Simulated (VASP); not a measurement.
**LiFeSe2Cl6: single point with PBE**

Crystal: LiFeSe2Cl6.

```
CELL_PARAMETERS angstrom
0.00000 4.83591 4.83591
4.83591 0.00000 4.83591
4.83591 4.83591 0.00000
ATOMIC_POSITIONS crystal
Se 0.75000 0.75000 0.75000
Se 0.25000 0.25000 0.25000
Fe 0.00000 0.00000 0.00000
Cl 0.76960 0.76960 0.23040
Cl 0.23040 0.23040 0.76960
Cl 0.23040 0.76960 0.76960
Cl 0.76960 0.23040 0.23040
Cl 0.76960 0.23040 0.76960
Cl 0.23040 0.76960 0.23040
Li 0.50000 0.50000 0.50000
```

```
Program             : VASP 6.6.1
Task                : single point
Functional          : PBE
Potentials or basis : VASP PAW PBE potentials, release 64 (Se, Fe, Cl, Li_sv)
Cutoff              : 520 eV
k mesh              : 4 × 4 × 4
Occupations         : fermi-dirac, width 0.1 eV
Spin                : no spin polarisation
```

```
Largest force          : 0.164 eV/Å
Band gap on the k mesh : zero (an odd number of electrons rules out a gap without spin polarisation)
```

Forces in eV/Å, atoms in the order of the input:
```
Se   0.000  0.000  0.000
Se   0.000  0.000  0.000
Fe   0.000  0.000  0.000
Cl   0.000  0.000 -0.164
Cl   0.000  0.000  0.164
Cl  -0.164  0.000  0.000
Cl   0.164  0.000  0.000
Cl   0.000 -0.164  0.000
Cl   0.000  0.164  0.000
Li   0.000  0.000  0.000
```

Levels at points of the mesh, in eV from the Fermi level:
```
           k point  band 30  band 31  band 32  band 33  band 34  band 35
(0.00, 0.00, 0.00)    -1.05     0.33     0.33     0.33     0.69     0.69
(0.50, 0.00, 0.00)    -0.75    -0.72    -0.36     0.25     0.25     0.42
(0.50, 0.50, 0.00)    -0.56    -0.52    -0.52     0.11     0.11     0.12
```

It took 4.7 min on 1 thread of Intel(R) Xeon(R) Platinum 8488C (Sapphire Rapids), on a shared host, peak memory 0.43 GiB.

Caveat: an odd number of electrons without spin polarisation forces a metal; a magnetic or distorted state may lie lower; the run has no spin polarisation; semilocal functionals often make such compounds metallic where correlation or magnetic order opens a gap, which also shifts bond lengths. With open d or f shells a metallic result of PBE can be an artefact of self-interaction; +U or a hybrid may open a gap.
